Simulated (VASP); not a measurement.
# TmI4 (Cmmm) in VASP: notebook

The runs below take TmI4 through single point, relaxation of cell and atoms, with PBE.

Program: VASP 6.6.1. These are calculated values, not measurements. Logs are shortened: lines on timing, memory, paths and dates and some standing lists are left out, and cuts for length are marked.

## (1) The cell of the first run

Symmetry: Cmmm, No. 65, orthorhombic system. The conventional cell has a = 10.107 Å, b = 10.416 Å, c = 4.241 Å, α = 90.00°, β = 90.00°, γ = 90.00°. Within 3.9 Å of Tm (site symmetry mmm) lie 6 I at 2.93 to 3.02 Å. Within 4.0 Å of I (site symmetry m2m) lie 2 Tm at 3.02 Å. I (site symmetry 2mm) has 1 Tm at 2.93 Å within 3.9 Å.

The cell was generated, and may not be a known phase.

## (2) Single point, PBE

INCAR reads:

```
PREC     = Accurate       # precision mode
ENCUT    = 500            # plane-wave cutoff, eV
EDIFF    = 1E-6           # SCF threshold, eV
ISMEAR   = 0              # smearing method
SIGMA    = 0.1            # smearing width, eV
LREAL    = F              # projectors in reciprocal space
LASPH    = T              # aspherical terms in the spheres
NELM     = 200            # most SCF steps
ALGO     = Normal         # electronic algorithm
ISIF     = 2              # what is computed and relaxed
LWAVE    = F              # write WAVECAR
LCHARG   = T              # write CHGCAR
GGA      = PE             # functional
LELF     = T              # ELF
LVHAR    = T            
NBANDS   = 26             # bands
GGA_COMPAT= F            
LMAXMIX  = 6              # l up to which the mixer works
```

KPOINTS reads:

```
Automatic mesh
0
Gamma
  4 4 4
```

POSCAR reads:

```
TmI4
1.0
    5.0536386909     -5.2080189602      0.0000000000
    5.0536386909      5.2080189602      0.0000000000
    0.0000000000      0.0000000000      4.2411543257
Tm I
1 4
Direct
    0.0000000000      0.0000000000      0.0000000000
    0.7937793255      0.2062206745      0.5000000000
    0.2062206745      0.7937793255      0.5000000000
    0.2898229470      0.2898229470      0.0000000000
    0.7101770530      0.7101770530      0.0000000000
```

Potentials or basis: VASP PAW PBE potentials, release 64 (Tm_3, I), 4f in core.

The run is started by

```sh
> cat potpaw_PBE.64/Tm_3/POTCAR potpaw_PBE.64/I/POTCAR > POTCAR
> mpirun -np 1 vasp_std > vasp.out
```

OUTCAR:

```text
PREC = Accurate
   ENCUT = 500
   EDIFF = 1E-6
   ISMEAR = 0
   LREAL = F
   LASPH = T
   NELM = 200
   ISIF = 2
   GGA = PE

 ion  position               nearest neighbor table
   1  0.000  0.000  0.000-   4 2.93   5 2.93   2 3.02   3 3.02   2 3.02   3 3.02
   2  0.794  0.206  0.500-   1 3.02   1 3.02
   3  0.206  0.794  0.500-   1 3.02   1 3.02
   4  0.290  0.290  0.000-   1 2.93
   5  0.710  0.710  0.000-   1 2.93

  LATTYP: Found a base centered orthorhombic cell.
 ALAT       =    10.1072773818
 B/A-ratio  =     1.0305483393
 C/A-ratio  =     0.4196139243

  Lattice vectors:

 A1 = (   5.0536386909,  -5.2080189602,   0.0000000000)
 A2 = (   5.0536386909,   5.2080189602,   0.0000000000)
 A3 = (   0.0000000000,   0.0000000000,   4.2411543257)

Analysis of symmetry for initial positions (statically):
=====================================================================
 Subroutine PRICEL returns:
 Original cell was already a primitive cell.

 Routine SETGRP: Setting up the symmetry group for a
 base centered orthorhombic supercell.

 Subroutine GETGRP returns: Found  8 space group operations
 (whereof  8 operations were pure point group operations)
 out of a pool of  8 trial point group operations.

The static configuration has the point symmetry D_2h.

Analysis of symmetry for dynamics (positions and initial velocities):
=====================================================================
 Subroutine PRICEL returns:
 Original cell was already a primitive cell.

 Routine SETGRP: Setting up the symmetry group for a
 base centered orthorhombic supercell.

 Subroutine GETGRP returns: Found  8 space group operations
 (whereof  8 operations were pure point group operations)
 out of a pool of  8 trial point group operations.

The dynamic configuration has the point symmetry D_2h.

 Subroutine INISYM returns: Found  8 space group operations
 (whereof  8 operations are pure point group operations),
 and found     1 'primitive' translations

----------------------------------------------------------------------------------------

                                     Primitive cell

  volume of cell :     223.2497

  direct lattice vectors                    reciprocal lattice vectors
     5.053638691 -5.208018960  0.000000000     0.098938612 -0.096005795  0.000000000
     5.053638691  5.208018960  0.000000000     0.098938612  0.096005795  0.000000000
     0.000000000  0.000000000  4.241154326     0.000000000  0.000000000  0.235784865

  length of vectors
     7.256908812  7.256908812  4.241154326     0.137862111  0.137862111  0.235784865

  position of ions in fractional coordinates (direct lattice)
     0.000000000  0.000000000  0.000000000
     0.793779325  0.206220675  0.500000000
     0.206220675  0.793779325  0.500000000
     0.289822947  0.289822947  0.000000000
     0.710177053  0.710177053  0.000000000

  ion indices of the primitive-cell ions
   primitive index   ion index
                 1           1
                 2           2
                 3           3
                 4           4
                 5           5

----------------------------------------------------------------------------------------

 KPOINTS: Automatic mesh

Automatic generation of k-mesh.
 Grid dimensions read from file:
 generate k-points for:    4    4    4

 Generating k-lattice:

  Cartesian coordinates                     Fractional coordinates (reciprocal lattice)
     0.024734653 -0.024001449  0.000000000     0.250000000 -0.000000000  0.000000000
     0.024734653  0.024001449  0.000000000    -0.000000000  0.250000000  0.000000000
     0.000000000  0.000000000  0.058946216     0.000000000  0.000000000  0.250000000

  Length of vectors
     0.034465528  0.034465528  0.058946216

  Shift w.r.t. Gamma in fractional coordinates (k-lattice)
     0.000000000  0.000000000  0.000000000

 Subroutine IBZKPT returns following result:
 ===========================================

 Found     21 irreducible k-points:

 Following reciprocal coordinates:
            Coordinates               Weight
  0.000000  0.000000  0.000000      1.000000
  0.250000  0.000000  0.000000      4.000000
  0.500000  0.000000  0.000000      2.000000
  0.250000  0.250000  0.000000      2.000000
  0.500000  0.250000  0.000000      4.000000
 -0.250000  0.250000  0.000000      2.000000
[... 13 lines left out ...]
 -0.250000  0.250000  0.500000      2.000000
  0.500000  0.500000  0.500000      1.000000
   k-points           NKPTS =     21   k-points in BZ     NKDIM =     21   number of bands    NBANDS=     26
   number of dos      NEDOS =    301   number of ions     NIONS =      5
   total plane-waves  NPLWV =  93312
   dimension x,y,z NGX =    54 NGY =   54 NGZ =   32
   dimension x,y,z NGXF=   108 NGYF=  108 NGZF=   64
   ions per type =               1   4
   NGX,Y,Z   is equivalent  to a cutoff of  12.37, 12.37, 12.54 a.u.
   NGXF,Y,Z  is equivalent  to a cutoff of  24.74, 24.74, 25.09 a.u.
 SYSTEM =  unknown system
   PREC   = accura    normal or accurate (medium, high low for compatibility)
   ISTART =      0    job   : 0-new  1-cont  2-samecut
   ICHARG =      2    charge: 1-file 2-atom 10-const
   ISPIN  =      1    spin polarized calculation?
   LNONCOLLINEAR =      F non collinear calculations
   LSORBIT =      F    spin-orbit coupling
   LASPH  =      T    aspherical Exc in radial PAW
   ENCUT  =  500.0 eV  36.75 Ry    6.06 a.u.  13.23 13.23  7.73*2*pi/ulx,y,z
   NELM   =    200;   NELMIN=  2; NELMDL= -5     # of ELM steps
   EDIFF  = 0.1E-05   stopping-criterion for ELM
   LREAL  =      F    real-space projection
   EDIFFG = 0.1E-04   stopping-criterion for IOM
   NSW    =      0    number of steps for IOM
   IBRION =     -1    ionic relax: 0-MD 1-quasi-New 2-CG
   NFREE  =      0    steps in history (QN), initial steepest desc. (CG)
   ISIF   =      2    stress and relaxation
   ISYM   =      2    0-nonsym 1-usesym 2-fastsym
   POTIM  = 0.5000    time-step for ionic-motion
   TEBEG  =    0.0;   TEEND  =   0.0 temperature during run
   PSTRESS=    0.0 pullay stress
   NELECT =      37.0000    total number of electrons
   NUPDOWN=      -1.0000    fix difference up-down
   EMIN   =  10.00;   EMAX   =-10.00  energy-range for DOS
   EFERMI =   0.00;   METHOD = LEGACY
   ISMEAR =     0;   SIGMA  =   0.10  broadening in eV -4-tet -1-fermi 0-gaus
   EFERMI_NEDOS =   21; number of points for ismear=-14 and -15
   IALGO  =     38    algorithm
   IMIX   =      4    mixing-type and parameters
     AMIX     =   0.40;   BMIX     =  1.00
     AMIX_MAG =   1.60;   BMIX_MAG =  1.00
  volume/ion in A,a.u.               =      44.65       301.31
  Fermi-wavevector in a.u.,A,eV,Ry     =   0.899246  1.699328 11.002259  0.808643
  Thomas-Fermi vector in A             =   2.022056
   LORBIT       =      0    0 simple, 1 ext, 2 COOP (PROOUT), +10 PAW based schemes
   GGA     = PE    functional components
   LHFCALC =     F    Hartree Fock is set to
   AEXX    =    0.0000 exact exchange contribution
   IVDW    =     0    specifies the selected vdW correction
   LEPSILON=     F    determine dielectric tensor
   LRPA    =     F    only Hartree local field effects (RPA)
 non-spin polarized calculation
 Gauss-broadening in eV      SIGMA  =   0.10
  energy-cutoff  :      500.00
  volume of cell :      223.25
 maximum number of plane-waves:      5693
 NGX is ok and might be reduce to    54
   NGX = 27   NGY = 27   NGZ = 15

 number of electron      37.0000000 magnetization

 Free energy of the ion-electron system (eV)
  ---------------------------------------------------
  ext. energy  EPLUGINS =         0.00000000
  ---------------------------------------------------
  free energy    TOTEN  =       -15.34898549 eV

  energy without entropy =      -15.31696627  energy(sigma->0) =      -15.33297588

 E-fermi :   1.0721     XC(G=0):  -7.7362

 val. band max:        1.0583413698   @ k =   0.2500   0.0000   0.0000
 cond. band min:       1.0785504622   @ k =   0.5000   0.5000   0.0000
 fundamental gap:      0.0202090924
 Fermi energy:         1.0720671689

 k-point     1 :       0.0000    0.0000    0.0000
  band No.  band energies     occupation
      1     -23.7864      2.00000
      2     -23.7504      2.00000
      3     -23.7022      2.00000
      4     -10.7397      2.00000
      5     -10.3019      2.00000
      6      -9.9335      2.00000
[... 18 lines left out ...]
     25       6.4974      0.00000
     26       6.9343      0.00000

 k-point     2 :       0.2500    0.0000    0.0000
  band No.  band energies     occupation
      1     -23.7864      2.00000
      2     -23.7504      2.00000
      3     -23.7022      2.00000
      4     -10.6992      2.00000
      5     -10.3241      2.00000
      6      -9.9407      2.00000
[... 18 lines left out ...]
     25       6.7975      0.00000
     26       6.9392      0.00000

 k-point     3 :       0.5000    0.0000    0.0000
  band No.  band energies     occupation
      1     -23.7864      2.00000
      2     -23.7504      2.00000
      3     -23.7022      2.00000
      4     -10.6480      2.00000
      5     -10.3584      2.00000
      6      -9.9578      2.00000
[... 18 lines left out ...]
     25       7.1434      0.00000
     26       7.4448      0.00000

 k-point     4 :       0.2500    0.2500    0.0000
  band No.  band energies     occupation
      1     -23.7864      2.00000
      2     -23.7504      2.00000
      3     -23.7022      2.00000
      4     -10.6666      2.00000
      5     -10.3156      2.00000
      6      -9.9941      2.00000
[... 18 lines left out ...]
     25       7.1039      0.00000
     26       7.3859      0.00000
[... 409 lines left out ...]
      1     -23.8018      2.00000
      2     -23.7737      2.00000
      3     -23.6988      2.00000
      4     -10.2995      2.00000
      5     -10.2333      2.00000
      6      -9.9085      2.00000
[... 18 lines left out ...]
     25       7.0072      0.00000
     26       7.2047      0.00000

 k-point    20 :      -0.2500    0.2500    0.5000
  band No.  band energies     occupation
      1     -23.8018      2.00000
      2     -23.7737      2.00000
      3     -23.6988      2.00000
      4     -10.2970      2.00000
      5     -10.2367      2.00000
      6      -9.9402      2.00000
[... 18 lines left out ...]
     25       6.7468      0.00000
     26       7.5289      0.00000

 k-point    21 :       0.5000    0.5000    0.5000
  band No.  band energies     occupation
      1     -23.8018      2.00000
      2     -23.7737      2.00000
      3     -23.6988      2.00000
      4     -10.3034      2.00000
      5     -10.2284      2.00000
      6      -9.9286      2.00000
[... 18 lines left out ...]
     25       6.9244      0.00000
     26       6.9310      0.00000

------------------------ aborting loop because EDIFF is reached ----------------------------------------

  FORCE on cell =-STRESS in cart. coord.  units (eV):
  Direction    XX          YY          ZZ          XY          YZ          ZX
  --------------------------------------------------------------------------------------
  -------------------------------------------------------------------------------------
  Total        0.9875709      0.3379458     -0.6208635     -0.0000000      0.0000000      0.0000000
  in kB        7.0874182      2.4253074     -4.4556995     -0.0000000      0.0000000      0.0000000
  external PRESSURE =       1.6856754 kB  Pullay stress =       0.0000000 kB

 VOLUME and BASIS-vectors are now :
 -----------------------------------------------------------------------------
  energy-cutoff  :      500.00
  volume of cell :      223.25
      direct lattice vectors                 reciprocal lattice vectors
     5.053638691 -5.208018960  0.000000000     0.098938612 -0.096005795  0.000000000
     5.053638691  5.208018960  0.000000000     0.098938612  0.096005795  0.000000000
     0.000000000  0.000000000  4.241154326     0.000000000  0.000000000  0.235784865

 POSITION                                       TOTAL-FORCE (eV/Angst)
 -----------------------------------------------------------------------------------
      0.00000      0.00000      0.00000         0.000000     -0.000000      0.000000
      5.05364     -3.06002      2.12058         0.000000     -0.047552      0.000000
      5.05364      3.06002      2.12058         0.000000      0.047552     -0.000000
      2.92932      0.00000      0.00000         0.066754      0.000000      0.000000
      7.17796      0.00000      0.00000        -0.066754      0.000000      0.000000
 -----------------------------------------------------------------------------------
    total drift:                               -0.000000     -0.000000     -0.000000

  FREE ENERGIE OF THE ION-ELECTRON SYSTEM (eV)
  ---------------------------------------------------
  free  energy   TOTEN  =       -15.3489854883 eV

  energy  without entropy=      -15.3169662729  energy(sigma->0) =      -15.33297588
```

Wall time 93 s (1 thread of Intel Xeon Platinum 8488C (Sapphire Rapids), shared host); peak memory 0.36 GiB.

What came out:

| Property | Result |
| --- | --- |
| Free energy | -15.3490 eV |
| Pressure | 0.2 GPa |
| Largest force | 0.067 eV/Å |
| Band gap on the k mesh | zero (an odd number of electrons rules out a gap without spin polarisation) |

Forces in eV/Å, atoms in the order of the input:
```
Tm   0.000  0.000  0.000
I    0.000 -0.048  0.000
I    0.000  0.048  0.000
I    0.067  0.000  0.000
I   -0.067  0.000  0.000
```

Caveat: the k points lie up to 0.37 Å⁻¹ apart, too coarse for converged energies and pressures of a metal; spin-orbit coupling is left out, which moves the levels of the heavy elements; this functional lacks dispersion, which binds layers or chains, so the pressure and a relaxed spacing across them are unreliable; the 4f electrons are frozen in the core, so they carry no moment and show no levels; an odd number of electrons without spin polarisation forces a metal; a magnetic or distorted state may lie lower; the run has no spin polarisation.

## (3) Relaxation of cell and atoms, PBE

This run uses another cell than the first one, of 37.26 Å³/atom.

INCAR reads:

```
SYSTEM = TmI4
PREC     = Accurate       ! precision mode
ENCUT    = 500            ! plane-wave cutoff, eV
EDIFF    = 1E-7           ! SCF threshold, eV
ISMEAR   = 0              ! smearing method
SIGMA    = 0.2            ! smearing width, eV
LREAL    = .False.        ! projectors in reciprocal space
LASPH    = .True.         ! aspherical terms in the spheres
NELM     = 200            ! most SCF steps
ALGO     = Normal         ! electronic algorithm
ISIF     = 3              ! what is computed and relaxed
LWAVE    = .False.        ! write WAVECAR
LCHARG   = .False.        ! write CHGCAR
GGA      = PE             ! functional
IBRION   = 2              ! ionic algorithm
NSW      = 36             ! ionic steps
EDIFFG   = -0.08          ! ionic threshold
GGA_COMPAT= .False.      
NELMIN   = 4            
LMAXMIX  = 6              ! l up to which the mixer works
```

KPOINTS reads:

```
Automatic mesh
0
Gamma
  3 3 4
  0 0 0
```

POSCAR reads:

```
TmI4
1.0
    4.6228798800     -4.8543447300      0.0000000000
    4.6228798800      4.8543447300      0.0000000000
    0.0000000000      0.0000000000      4.1512050300
Tm I
1 4
Direct
    0.0000000000      0.0000000000      0.0000000000
    0.8105999900      0.1894000100      0.5000000000
    0.1894000100      0.8105999900      0.5000000000
    0.2852000000      0.2852000000      0.0000000000
    0.7148000000      0.7148000000      0.0000000000
```

Potentials or basis: VASP PAW PBE potentials, release 64 (Tm_3, I), 4f in core.

The run is started by

```sh
> cat potpaw_PBE.64/Tm_3/POTCAR potpaw_PBE.64/I/POTCAR > POTCAR
> mpirun -np 1 vasp_std > vasp.out
```

Run time: 7.2 min. Hardware: 1 thread of AMD EPYC 9R45 (Zen 5), shared host; peak memory 0.26 GiB.

Results (log left out):

```yaml
Free_energy: -15.4905 eV
Relaxed_volume: 48.15 Å³/atom
Relaxed_cell: a = 7.934 Å, b = 7.934 Å, c = 3.838 Å, α = 90.00°, β = 90.00°, γ = 94.77°
Space_group_after_relaxing_to_0.1_Å: Cmmm (No. 65)
Energy_gained_by_relaxing: 347.7 meV/atom
Ionic_steps: 19
Pressure_after_relaxing: 0.1 GPa
Largest_force_after_relaxing: 0.036 eV/Å
Band_gap_on_the_k_mesh: zero (an odd number of electrons rules out a gap without spin polarisation)
```

Forces on the atoms (eV/Å):
```
Tm   0.000  0.000  0.000
I    0.000  0.002  0.000
I    0.000 -0.002  0.000
I   -0.036  0.000  0.000
I    0.036  0.000  0.000
```

Stress tensor (GPa, compression positive):
```
-0.06  0.00  0.00
 0.00  0.16  0.00
 0.00  0.00  0.14
```

Step by step:
```tsv
step	energy change (eV)	largest force (eV/Å)	pressure (GPa)	volume (Å³)
1	0.0000	2.8475	10.56	186.31
2	-1.1954	0.8707	-2.65	260.50
3	-1.5888	0.2437	0.00	229.29
4	-1.5886	0.2769	0.12	228.37
5	-1.6126	0.1240	0.01	229.20
6	-1.6228	0.0487	-0.09	230.15
7	-1.6408	0.0638	-0.08	229.66
8	-1.6798	0.1282	-0.04	227.77
9	-1.6655	0.3475	0.16	221.98
10	-1.6918	0.1769	-0.04	226.68
11	-1.6988	0.2778	0.00	224.07
12	-1.6999	0.2348	-0.03	225.28
13	-1.7071	0.0968	0.36	224.44
14	-1.7097	0.0683	0.21	224.73
15	-1.7157	0.1352	-0.05	229.02
16	-1.7166	0.1710	-0.19	231.44
17	-1.7200	0.1575	-0.17	232.37
18	-1.7284	0.1164	-0.10	235.16
19	-1.7384	0.0360	0.08	240.74
```

Final structure:
```cif
data_structure
_symmetry_space_group_name_H-M 'P 1'
_symmetry_Int_Tables_number 1
_cell_length_a 7.9336
_cell_length_b 7.9336
_cell_length_c 3.8380
_cell_angle_alpha 90.000
_cell_angle_beta 90.000
_cell_angle_gamma 94.770
_cell_volume 240.74
loop_
_atom_site_label
_atom_site_type_symbol
_atom_site_fract_x
_atom_site_fract_y
_atom_site_fract_z
_atom_site_occupancy
Tm1 Tm 0.00000 0.00000 0.00000 1
I1 I 0.80711 0.19289 0.50000 1
I2 I 0.19289 0.80711 0.50000 1
I3 I 0.28326 0.28326 0.00000 1
I4 I 0.71674 0.71674 0.00000 1
```

Levels at points of the mesh, in eV from the Fermi level:
```csv
k point,band 15,band 16,band 17,band 18,band 19,band 20,band 21,band 22
"(0.00, 0.00, 0.00)",-0.46,-0.29,-0.17,0.22,0.43,1.88,3.78,4.26
"(0.00, 0.00, 0.50)",-1.00,-0.95,-0.92,-0.84,-0.58,3.11,3.34,4.70
```

Caveat: the k points lie up to 0.41 Å⁻¹ apart in the final cell, too coarse for converged energies and pressures of a metal; the volume moved by over 15 % at a fixed basis, so the end points are rough; spin-orbit coupling is left out, which moves the levels of the heavy elements; this functional lacks dispersion, which binds layers or chains, so the pressure and a relaxed spacing across them are unreliable; the 4f electrons are frozen in the core, so they carry no moment and show no levels; an odd number of electrons without spin polarisation forces a metal; a magnetic or distorted state may lie lower; the run has no spin polarisation; the relaxation stopped at a loose force limit of 0.08 eV/Å, so its end isn't a converged minimum. Spin polarisation is off, so any magnetic state and its effect on volume and gap are missing.

The gap in the log of VASP goes by the Fermi energy; the results here count the filled bands.